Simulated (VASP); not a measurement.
# Si2Ni (Fm-3m) in VASP: relaxation of cell and atoms with PBE

Aim: the relaxation of cell and atoms of Si2Ni with PBE.

All numbers are computed with VASP 6.6.1; they aren't measurements. Logs are shortened: lines on timing, memory, paths and dates and some standing lists are left out, and cuts for length are marked.

### 1 The cell of the first run

It takes space group Fm-3m (No. 225, cubic). Conventional cell: a = 5.386 Å, b = 5.386 Å, c = 5.386 Å, α = 90.00°, β = 90.00°, γ = 90.00°. Si (site symmetry -43m) has 4 Ni at 2.33 Å and 6 Si at 2.69 Å within 3.1 Å. Ni (site symmetry m-3m) has 8 Si at 2.33 Å within 3.1 Å.

### 2 Relaxation of cell and atoms, PBE

INCAR reads:

```
PREC = Accurate
ENCUT = 600
EDIFF = 1E-7
ISMEAR = 0
SIGMA = 0.1
LREAL = False
LASPH = True
NELM = 80
ALGO = Normal
ISIF = 3
LWAVE = False
LCHARG = False
GGA = PE
IBRION = 2
NSW = 100
EDIFFG = -0.005
```

KPOINTS reads:

```
Automatic mesh
0
Gamma
  14 14 14
```

POSCAR reads:

```
Si2Ni
1.0
    0.0000000000      2.6931550407      2.6931550407
    2.6931550407      0.0000000000      2.6931550407
    2.6931550407      2.6931550407      0.0000000000
Si Ni
2 1
Direct
    0.2500000000      0.2500000000      0.2500000000
    0.7500000000      0.7500000000      0.7500000000
    0.0000000000      0.0000000000      0.0000000000
```

Potentials or basis: VASP PAW PBE potentials, release 64 (Si, Ni).

The run is started by

```bash
$ cat potpaw_PBE.64/Si/POTCAR potpaw_PBE.64/Ni/POTCAR > POTCAR
$ mpirun -np 1 vasp_std > vasp.out
```

OUTCAR:

```text
PREC = Accurate
   ENCUT = 600
   EDIFF = 1E-7
   ISMEAR = 0
   LREAL = False
   LASPH = True
   NELM = 80
   ISIF = 3
   GGA = PE
   IBRION = 2
   NSW = 100
   EDIFFG = -0.005

 ion  position               nearest neighbor table
   1  0.250  0.250  0.250-   3 2.33   3 2.33   3 2.33   3 2.33   2 2.69   2 2.69   2 2.69   2 2.69
                             2 2.69   2 2.69
   2  0.750  0.750  0.750-   3 2.33   3 2.33   3 2.33   3 2.33   1 2.69   1 2.69   1 2.69   1 2.69
                             1 2.69   1 2.69
   3  0.000  0.000  0.000-   1 2.33   2 2.33   2 2.33   2 2.33   2 2.33   1 2.33   1 2.33   1 2.33

  LATTYP: Found a face centered cubic cell.
 ALAT       =     5.3863100814

  Lattice vectors:

 A1 = (   0.0000000000,   2.6931550407,   2.6931550407)
 A2 = (   2.6931550407,   0.0000000000,   2.6931550407)
 A3 = (   2.6931550407,   2.6931550407,   0.0000000000)

Analysis of symmetry for initial positions (statically):
=====================================================================
 Subroutine PRICEL returns:
 Original cell was already a primitive cell.

 Routine SETGRP: Setting up the symmetry group for a
 face centered cubic supercell.

 Subroutine GETGRP returns: Found 48 space group operations
 (whereof 48 operations were pure point group operations)
 out of a pool of 48 trial point group operations.

The static configuration has the point symmetry O_h .

Analysis of symmetry for dynamics (positions and initial velocities):
=====================================================================
 Subroutine PRICEL returns:
 Original cell was already a primitive cell.

 Routine SETGRP: Setting up the symmetry group for a
 face centered cubic supercell.

 Subroutine GETGRP returns: Found 48 space group operations
 (whereof 48 operations were pure point group operations)
 out of a pool of 48 trial point group operations.

The dynamic configuration has the point symmetry O_h .

 Subroutine INISYM returns: Found 48 space group operations
 (whereof 48 operations are pure point group operations),
 and found     1 'primitive' translations

----------------------------------------------------------------------------------------

                                     Primitive cell

  volume of cell :      39.0674

  direct lattice vectors                    reciprocal lattice vectors
     0.000000000  2.693155041  2.693155041    -0.185655854  0.185655854  0.185655854
     2.693155041  0.000000000  2.693155041     0.185655854 -0.185655854  0.185655854
     2.693155041  2.693155041  0.000000000     0.185655854  0.185655854 -0.185655854

  length of vectors
     3.808696384  3.808696384  3.808696384     0.321565372  0.321565372  0.321565372

  position of ions in fractional coordinates (direct lattice)
     0.250000000  0.250000000  0.250000000
     0.750000000  0.750000000  0.750000000
     0.000000000  0.000000000  0.000000000

  ion indices of the primitive-cell ions
   primitive index   ion index
                 1           1
                 2           2
                 3           3

----------------------------------------------------------------------------------------

 KPOINTS: Automatic mesh

Automatic generation of k-mesh.
 Grid dimensions read from file:
 generate k-points for:   14   14   14

 Generating k-lattice:

  Cartesian coordinates                     Fractional coordinates (reciprocal lattice)
    -0.013261132  0.013261132  0.013261132     0.071428571  0.000000000  0.000000000
     0.013261132 -0.013261132  0.013261132     0.000000000  0.071428571  0.000000000
     0.013261132  0.013261132 -0.013261132     0.000000000  0.000000000  0.071428571

  Length of vectors
     0.022968955  0.022968955  0.022968955

  Shift w.r.t. Gamma in fractional coordinates (k-lattice)
     0.000000000  0.000000000  0.000000000

 Subroutine IBZKPT returns following result:
 ===========================================

 Found    104 irreducible k-points:

 Following reciprocal coordinates:
            Coordinates               Weight
  0.000000  0.000000  0.000000      1.000000
  0.071429  0.000000  0.000000      8.000000
  0.142857  0.000000  0.000000      8.000000
  0.214286  0.000000  0.000000      8.000000
  0.285714  0.000000  0.000000      8.000000
  0.357143  0.000000  0.000000      8.000000
[... 16 lines left out ...]
  0.214286  0.142857  0.000000     24.000000
  0.285714  0.142857  0.000000     24.000000
 [... further k-points ...]
   k-points           NKPTS =    104   k-points in BZ     NKDIM =    104   number of bands    NBANDS=     13
   number of dos      NEDOS =    301   number of ions     NIONS =      3
   total plane-waves  NPLWV =  27000
   dimension x,y,z NGX =    30 NGY =   30 NGZ =   30
   dimension x,y,z NGXF=    60 NGYF=   60 NGZF=   60
   ions per type =               2   1
   NGX,Y,Z   is equivalent  to a cutoff of  13.09, 13.09, 13.09 a.u.
   NGXF,Y,Z  is equivalent  to a cutoff of  26.19, 26.19, 26.19 a.u.
 SYSTEM =  unknown system
   PREC   = accura    normal or accurate (medium, high low for compatibility)
   ISTART =      0    job   : 0-new  1-cont  2-samecut
   ICHARG =      2    charge: 1-file 2-atom 10-const
   ISPIN  =      1    spin polarized calculation?
   LNONCOLLINEAR =      F non collinear calculations
   LSORBIT =      F    spin-orbit coupling
   LASPH  =      T    aspherical Exc in radial PAW
   ENCUT  =  600.0 eV  44.10 Ry    6.64 a.u.   7.61  7.61  7.61*2*pi/ulx,y,z
   NELM   =     80;   NELMIN=  2; NELMDL= -5     # of ELM steps
   EDIFF  = 0.1E-06   stopping-criterion for ELM
   LREAL  =      F    real-space projection
   EDIFFG = -.5E-02   stopping-criterion for IOM
   NSW    =    100    number of steps for IOM
   IBRION =      2    ionic relax: 0-MD 1-quasi-New 2-CG
   NFREE  =      1    steps in history (QN), initial steepest desc. (CG)
   ISIF   =      3    stress and relaxation
   ISYM   =      2    0-nonsym 1-usesym 2-fastsym
   POTIM  = 0.5000    time-step for ionic-motion
   TEBEG  =    0.0;   TEEND  =   0.0 temperature during run
   PSTRESS=    0.0 pullay stress
   NELECT =      18.0000    total number of electrons
   NUPDOWN=      -1.0000    fix difference up-down
   EMIN   =  10.00;   EMAX   =-10.00  energy-range for DOS
   EFERMI =   0.00;   METHOD = LEGACY
   ISMEAR =     0;   SIGMA  =   0.10  broadening in eV -4-tet -1-fermi 0-gaus
   EFERMI_NEDOS =   21; number of points for ismear=-14 and -15
   IALGO  =     38    algorithm
   IMIX   =      4    mixing-type and parameters
     AMIX     =   0.40;   BMIX     =  1.00
     AMIX_MAG =   1.60;   BMIX_MAG =  1.00
  volume/ion in A,a.u.               =      13.02        87.88
  Fermi-wavevector in a.u.,A,eV,Ry     =   1.264429  2.389424 21.752718  1.598780
  Thomas-Fermi vector in A             =   2.397734
   LORBIT       =      0    0 simple, 1 ext, 2 COOP (PROOUT), +10 PAW based schemes
   GGA     = PE    functional components
   LHFCALC =     F    Hartree Fock is set to
   AEXX    =    0.0000 exact exchange contribution
   IVDW    =     0    specifies the selected vdW correction
   LEPSILON=     F    determine dielectric tensor
   LRPA    =     F    only Hartree local field effects (RPA)
 conjugate gradient relaxation of ions
 non-spin polarized calculation
 Gauss-broadening in eV      SIGMA  =   0.10
  energy-cutoff  :      600.00
  volume of cell :       39.07
 maximum number of plane-waves:      1323
   NGX = 15   NGY = 15   NGZ = 15

--------------------------------------- Ionic step        1  -------------------------------------------

 number of electron      17.9999991 magnetization

 Free energy of the ion-electron system (eV)
  ---------------------------------------------------
  ext. energy  EPLUGINS =         0.00000000
  ---------------------------------------------------
  free energy    TOTEN  =       -17.35117234 eV

  energy without entropy =      -17.34682736  energy(sigma->0) =      -17.34899985

------------------------ aborting loop because EDIFF is reached ----------------------------------------

  FORCE on cell =-STRESS in cart. coord.  units (eV):
  Direction    XX          YY          ZZ          XY          YZ          ZX
  --------------------------------------------------------------------------------------
  -------------------------------------------------------------------------------------
  Total        1.2589422      1.2589422      1.2589422     -0.0000000     -0.0000000     -0.0000000
  in kB       51.6300227     51.6300227     51.6300227     -0.0000000     -0.0000000     -0.0000000
  external PRESSURE =      51.6300227 kB  Pullay stress =       0.0000000 kB
[... 22 lines left out ...]
  energy  without entropy=      -17.3468273589  energy(sigma->0) =      -17.34899985

--------------------------------------- Ionic step        2  -------------------------------------------

 number of electron      18.0000004 magnetization

 E-fermi :   9.7186     XC(G=0): -11.3620

 val. band max:        9.6340983204   @ k =   0.4286   0.2857   0.0000
 cond. band min:       9.7366228025   @ k =  -0.4286   0.4286   0.0714
 fundamental gap:      0.1025244820
 Fermi energy:         9.7185564430

 k-point     1 :       0.0000    0.0000    0.0000
  band No.  band energies     occupation
      1      -3.6507      2.00000
      2       4.8558      2.00000
      3       4.8558      2.00000
      4       4.8558      2.00000
      5       6.4974      2.00000
      6       6.4974      2.00000
      7       9.0642      2.00000
      8      11.3782      0.00000
      9      11.3782      0.00000
     10      11.3782      0.00000
     11      12.1029      0.00000
     12      12.1029      0.00000
     13      12.1029      0.00000
[... 402 lines left out ...]
  energy  without entropy=      -17.3550311385  energy(sigma->0) =      -17.35693737

--------------------------------------- Ionic step        3  -------------------------------------------

 number of electron      17.9999991 magnetization

 Free energy of the ion-electron system (eV)
  ---------------------------------------------------
  ext. energy  EPLUGINS =         0.00000000
  ---------------------------------------------------
  free energy    TOTEN  =       -17.37184411 eV

  energy without entropy =      -17.36778726  energy(sigma->0) =      -17.36981569

 E-fermi :  10.1410     XC(G=0): -11.4840

 val. band max:       10.0591292470   @ k =   0.4286   0.2857   0.0000
 cond. band min:      10.1606886109   @ k =  -0.4286   0.4286   0.0714
 fundamental gap:      0.1015593639
 Fermi energy:        10.1409726463

 k-point     1 :       0.0000    0.0000    0.0000
  band No.  band energies     occupation
      1      -3.5152      2.00000
      2       5.0723      2.00000
      3       5.0723      2.00000
      4       5.0723      2.00000
      5       6.7429      2.00000
      6       6.7429      2.00000
      7       9.6515      2.00000
      8      11.7988      0.00000
      9      11.7988      0.00000
     10      11.7988      0.00000
     11      12.4469      0.00000
     12      12.4469      0.00000
     13      12.4469      0.00000
[... 398 lines left out ...]
  FREE ENERGIE OF THE ION-ELECTRON SYSTEM (eV)
  ---------------------------------------------------
  free  energy   TOTEN  =       -17.3718441137 eV

  energy  without entropy=      -17.3677872595  energy(sigma->0) =      -17.36981569

 reached required accuracy - stopping structural energy minimisation
```

Run time: 99 s. Hardware: 1 thread of AMD EPYC 9R14 (Zen 4), shared host; peak memory 0.19 GiB.

What came out:

* Free energy: -17.3718 eV
* Relaxed volume: 13.46 Å³/atom
* Relaxed cell: a = 3.851 Å, b = 3.851 Å, c = 3.851 Å, α = 60.00°, β = 60.00°, γ = 60.00°
* Space group after relaxing (to 0.1 Å): Fm-3m (No. 225)
* Energy gained by relaxing: 6.9 meV/atom
* Ionic steps: 3
* Pressure after relaxing: 0.0 GPa
* Band gap on the k mesh: zero (bands 9 and 10 overlap by 2.14 eV)

The path:
| step | energy change (eV) | largest force (eV/Å) | pressure (GPa) | volume (Å³) |
| --- | --- | --- | --- | --- |
| 1 | 0.0000 | 0.0000 | 5.16 | 39.07 |
| 2 | -0.0077 | 0.0000 | -3.68 | 41.49 |
| 3 | -0.0207 | 0.0000 | -0.02 | 40.39 |

Final structure:
```
Si Ni
1.0
     0.00000    2.72322    2.72322
     2.72322    0.00000    2.72322
     2.72322    2.72322    0.00000
Si Ni
2 1
Direct
  0.25000 0.25000 0.25000
  0.75000 0.75000 0.75000
  0.00000 0.00000 0.00000
```

Spin polarisation is off, so any magnetic state and its effect on volume and gap are missing.

The gap in the log of VASP goes by the Fermi energy; the results here count the filled bands.